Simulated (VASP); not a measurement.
# K (Pm-3m) in VASP: single point with LDA

Aim: the single point of K with LDA.

Program: VASP 6.6.1. These are calculated values, not measurements. Logs are shortened: lines on timing, memory, paths and dates and some standing lists are left out, and cuts for length are marked.

## 1. The cell of the first run

The structure is cubic, space group Pm-3m (No. 221). The conventional cell has a = 4.309 Å, b = 4.309 Å, c = 4.309 Å, α = 90.00°, β = 90.00°, γ = 90.00°. Within 5.7 Å of K (site symmetry m-3m) lie 6 K at 4.31 Å.

This isn't the form of K at room conditions, which is bcc.

## 2. Single point, LDA

File INCAR:

```
PREC = Accurate
ENCUT = 500
EDIFF = 1E-6
ISMEAR = 1
SIGMA = 0.1
LREAL = F
LASPH = T
NELM = 120
ALGO = Normal
ISIF = 2
LWAVE = F
LCHARG = F
NBANDS = 10
GGA_COMPAT = F
```

File KPOINTS:

```
Automatic mesh
0
Gamma
  6 6 6
```

File POSCAR:

```
K
1.0
    4.3092560000      0.0000000000      0.0000000000
    0.0000000000      4.3092560000      0.0000000000
    0.0000000000      0.0000000000      4.3092560000
K
1
Direct
    0.5000000000      0.5000000000      0.5000000000
```

Potentials or basis: VASP PAW LDA potentials, release 64 (K_sv).

Command:

```sh
cat potpaw_LDA.64/K_sv/POTCAR > POTCAR
mpirun -np 1 vasp_std > vasp.out
```

OUTCAR:

```text
PREC = Accurate
   ENCUT = 500
   EDIFF = 1E-6
   ISMEAR = 1
   LREAL = F
   LASPH = T
   NELM = 120
   ISIF = 2

 ion  position               nearest neighbor table
   1  0.500  0.500  0.500-

  LATTYP: Found a simple cubic cell.
 ALAT       =     4.3092560000

  Lattice vectors:

 A1 = (   4.3092560000,   0.0000000000,   0.0000000000)
 A2 = (   0.0000000000,   4.3092560000,   0.0000000000)
 A3 = (   0.0000000000,   0.0000000000,   4.3092560000)

Analysis of symmetry for initial positions (statically):
=====================================================================
 Subroutine PRICEL returns:
 Original cell was already a primitive cell.

 Routine SETGRP: Setting up the symmetry group for a
 simple cubic supercell.

 Subroutine GETGRP returns: Found 48 space group operations
 (whereof 48 operations were pure point group operations)
 out of a pool of 48 trial point group operations.

The static configuration has the point symmetry O_h .

Analysis of symmetry for dynamics (positions and initial velocities):
=====================================================================
 Subroutine PRICEL returns:
 Original cell was already a primitive cell.

 Routine SETGRP: Setting up the symmetry group for a
 simple cubic supercell.

 Subroutine GETGRP returns: Found 48 space group operations
 (whereof 48 operations were pure point group operations)
 out of a pool of 48 trial point group operations.

The dynamic configuration has the point symmetry O_h .

 Subroutine INISYM returns: Found 48 space group operations
 (whereof 48 operations are pure point group operations),
 and found     1 'primitive' translations

----------------------------------------------------------------------------------------

                                     Primitive cell

  volume of cell :      80.0215

  direct lattice vectors                    reciprocal lattice vectors
     4.309256000  0.000000000  0.000000000     0.232058620  0.000000000  0.000000000
     0.000000000  4.309256000  0.000000000     0.000000000  0.232058620  0.000000000
     0.000000000  0.000000000  4.309256000     0.000000000  0.000000000  0.232058620

  length of vectors
     4.309256000  4.309256000  4.309256000     0.232058620  0.232058620  0.232058620

  position of ions in fractional coordinates (direct lattice)
     0.500000000  0.500000000  0.500000000

  ion indices of the primitive-cell ions
   primitive index   ion index
                 1           1

----------------------------------------------------------------------------------------

 KPOINTS: Automatic mesh

Automatic generation of k-mesh.
 Grid dimensions read from file:
 generate k-points for:    6    6    6

 Generating k-lattice:

  Cartesian coordinates                     Fractional coordinates (reciprocal lattice)
     0.038676437  0.000000000  0.000000000     0.166666667  0.000000000  0.000000000
     0.000000000  0.038676437  0.000000000     0.000000000  0.166666667  0.000000000
     0.000000000  0.000000000  0.038676437     0.000000000  0.000000000  0.166666667

  Length of vectors
     0.038676437  0.038676437  0.038676437

  Shift w.r.t. Gamma in fractional coordinates (k-lattice)
     0.000000000  0.000000000  0.000000000

 Subroutine IBZKPT returns following result:
 ===========================================

 Found     20 irreducible k-points:

 Following reciprocal coordinates:
            Coordinates               Weight
  0.000000  0.000000  0.000000      1.000000
  0.166667  0.000000  0.000000      6.000000
  0.333333  0.000000  0.000000      6.000000
  0.500000  0.000000  0.000000      3.000000
  0.166667  0.166667  0.000000     12.000000
  0.333333  0.166667  0.000000     24.000000
[... 12 lines left out ...]
  0.500000  0.500000  0.333333      6.000000
  0.500000  0.500000  0.500000      1.000000
   k-points           NKPTS =     20   k-points in BZ     NKDIM =     20   number of bands    NBANDS=     10
   number of dos      NEDOS =    301   number of ions     NIONS =      1
   total plane-waves  NPLWV =  32768
   dimension x,y,z NGX =    32 NGY =   32 NGZ =   32
   dimension x,y,z NGXF=    64 NGYF=   64 NGZF=   64
   ions per type =               1
   NGX,Y,Z   is equivalent  to a cutoff of  12.35, 12.35, 12.35 a.u.
   NGXF,Y,Z  is equivalent  to a cutoff of  24.69, 24.69, 24.69 a.u.
 SYSTEM =  unknown system
   PREC   = accura    normal or accurate (medium, high low for compatibility)
   ISTART =      0    job   : 0-new  1-cont  2-samecut
   ICHARG =      2    charge: 1-file 2-atom 10-const
   ISPIN  =      1    spin polarized calculation?
   LNONCOLLINEAR =      F non collinear calculations
   LSORBIT =      F    spin-orbit coupling
   LASPH  =      T    aspherical Exc in radial PAW
   ENCUT  =  500.0 eV  36.75 Ry    6.06 a.u.   7.86  7.86  7.86*2*pi/ulx,y,z
   NELM   =    120;   NELMIN=  2; NELMDL= -5     # of ELM steps
   EDIFF  = 0.1E-05   stopping-criterion for ELM
   LREAL  =      F    real-space projection
   EDIFFG = 0.1E-04   stopping-criterion for IOM
   NSW    =      0    number of steps for IOM
   IBRION =     -1    ionic relax: 0-MD 1-quasi-New 2-CG
   NFREE  =      0    steps in history (QN), initial steepest desc. (CG)
   ISIF   =      2    stress and relaxation
   ISYM   =      2    0-nonsym 1-usesym 2-fastsym
   POTIM  = 0.5000    time-step for ionic-motion
   TEBEG  =    0.0;   TEEND  =   0.0 temperature during run
   PSTRESS=    0.0 pullay stress
   NELECT =       9.0000    total number of electrons
   NUPDOWN=      -1.0000    fix difference up-down
   EMIN   =  10.00;   EMAX   =-10.00  energy-range for DOS
   EFERMI =   0.00;   METHOD = LEGACY
   ISMEAR =     1;   SIGMA  =   0.10  broadening in eV -4-tet -1-fermi 0-gaus
   EFERMI_NEDOS =   21; number of points for ismear=-14 and -15
   IALGO  =     38    algorithm
   IMIX   =      4    mixing-type and parameters
     AMIX     =   0.40;   BMIX     =  1.00
     AMIX_MAG =   1.60;   BMIX_MAG =  1.00
  volume/ion in A,a.u.               =      80.02       540.01
  Fermi-wavevector in a.u.,A,eV,Ry     =   0.790230  1.493318  8.496336  0.624463
  Thomas-Fermi vector in A             =   1.895530
   LORBIT       =      0    0 simple, 1 ext, 2 COOP (PROOUT), +10 PAW based schemes
   GGA     = CA    functional components
   LHFCALC =     F    Hartree Fock is set to
   AEXX    =    0.0000 exact exchange contribution
   IVDW    =     0    specifies the selected vdW correction
   LEPSILON=     F    determine dielectric tensor
   LRPA    =     F    only Hartree local field effects (RPA)
 non-spin polarized calculation
 Methfessel and Paxton  Order N= 1 SIGMA  =   0.10
  energy-cutoff  :      500.00
  volume of cell :       80.02
 maximum number of plane-waves:      2054
 NGX is ok and might be reduce to    32

 number of electron       9.0000003 magnetization

 Free energy of the ion-electron system (eV)
  ---------------------------------------------------
  ext. energy  EPLUGINS =         0.00000000
  ---------------------------------------------------
  free energy    TOTEN  =        -1.03070268 eV

  energy without entropy =       -1.02822919  energy(sigma->0) =       -1.02987819

 E-fermi :  -0.3826     XC(G=0):  -5.6420

 val. band max:       -0.3829098680   @ k =   0.3333   0.3333   0.1667
 cond. band min:      -0.2940790987   @ k =   0.5000   0.1667   0.0000
 fundamental gap:      0.0888307693
 Fermi energy:        -0.3825730951

 k-point     1 :       0.0000    0.0000    0.0000
  band No.  band energies     occupation
      1     -32.4677      2.00000
      2     -16.1389      2.00000
      3     -16.1389      2.00000
      4     -16.1389      2.00000
      5      -2.5115      2.00000
      6       2.3301      0.00000
      7       2.3301      0.00000
      8       5.5379      0.00000
      9       5.5383      0.00000
     10       5.5426      0.00000

 k-point     2 :       0.1667    0.0000    0.0000
  band No.  band energies     occupation
      1     -32.4666      2.00000
      2     -16.1610      2.00000
      3     -16.1371      2.00000
      4     -16.1371      2.00000
      5      -2.2557      2.00000
      6       2.0473      0.00000
      7       2.4492      0.00000
      8       4.8443      0.00000
      9       4.8444      0.00000
     10       5.1961      0.00000

 k-point     3 :       0.3333    0.0000    0.0000
  band No.  band energies     occupation
      1     -32.4644      2.00000
      2     -16.2048      2.00000
      3     -16.1334      2.00000
      4     -16.1334      2.00000
      5      -1.5261      2.00000
      6       0.9688     -0.00000
      7       2.7276      0.00000
      8       4.2810      0.00000
      9       4.2810      0.00000
     10       5.4270      0.00000

 k-point     4 :       0.5000    0.0000    0.0000
  band No.  band energies     occupation
      1     -32.4633      2.00000
      2     -16.2265      2.00000
      3     -16.1315      2.00000
      4     -16.1315      2.00000
      5      -0.5746      2.02049
      6      -0.2020     -0.02845
      7       2.8960      0.00000
      8       4.0806      0.00000
      9       4.0806      0.00000
     10       5.6799      0.00000
[... 170 lines left out ...]
 k-point    18 :       0.5000    0.3333    0.3333
  band No.  band energies     occupation
      1     -32.4568      2.00000
      2     -16.2107      2.00000
      3     -16.1885      2.00000
      4     -16.1872      2.00000
      5       0.9406     -0.00000
      6       1.3387     -0.00000
      7       2.1928      0.00000
      8       3.2998      0.00000
      9       3.3944      0.00000
     10       3.8051      0.00000

 k-point    19 :       0.5000    0.5000    0.3333
  band No.  band energies     occupation
      1     -32.4558      2.00000
      2     -16.2081      2.00000
      3     -16.2081      2.00000
      4     -16.1855      2.00000
      5       1.4184     -0.00000
      6       1.7865      0.00000
      7       1.7865      0.00000
      8       2.8387      0.00000
      9       3.8930      0.00000
     10       3.8930      0.00000

 k-point    20 :       0.5000    0.5000    0.5000
  band No.  band energies     occupation
      1     -32.4547      2.00000
      2     -16.2056      2.00000
      3     -16.2056      2.00000
      4     -16.2056      2.00000
      5       1.8185      0.00000
      6       1.8185      0.00000
      7       1.8185      0.00000
      8       3.7264      0.00000
      9       3.7264      0.00000
     10       3.7264      0.00000

------------------------ aborting loop because EDIFF is reached ----------------------------------------

  FORCE on cell =-STRESS in cart. coord.  units (eV):
  Direction    XX          YY          ZZ          XY          YZ          ZX
  --------------------------------------------------------------------------------------
  -------------------------------------------------------------------------------------
  Total       -0.2077929     -0.2077929     -0.2077929      0.0000000      0.0000000     -0.0000000
  in kB       -4.1603934     -4.1603934     -4.1603934      0.0000000      0.0000000     -0.0000000
  external PRESSURE =      -4.1603934 kB  Pullay stress =       0.0000000 kB

 VOLUME and BASIS-vectors are now :
 -----------------------------------------------------------------------------
  energy-cutoff  :      500.00
  volume of cell :       80.02
      direct lattice vectors                 reciprocal lattice vectors
     4.309256000  0.000000000  0.000000000     0.232058620  0.000000000  0.000000000
     0.000000000  4.309256000  0.000000000     0.000000000  0.232058620  0.000000000
     0.000000000  0.000000000  4.309256000     0.000000000  0.000000000  0.232058620

 POSITION                                       TOTAL-FORCE (eV/Angst)
 -----------------------------------------------------------------------------------
      2.15463      2.15463      2.15463         0.000000      0.000000      0.000000
 -----------------------------------------------------------------------------------
    total drift:                                0.000000     -0.000000     -0.000000

  FREE ENERGIE OF THE ION-ELECTRON SYSTEM (eV)
  ---------------------------------------------------
  free  energy   TOTEN  =        -1.0307026845 eV

  energy  without entropy=       -1.0282291909  energy(sigma->0) =       -1.02987819
```

Wall time 12 s (1 thread of Intel Xeon 8259CL, shared host); peak memory 0.15 GiB.

What came out:

```
Free energy            : -1.0307 eV
Pressure               : -0.4 GPa
Band gap on the k mesh : zero (an odd number of electrons rules out a gap without spin polarisation)
```

The gap in the log of VASP goes by the Fermi energy; the results here count the filled bands.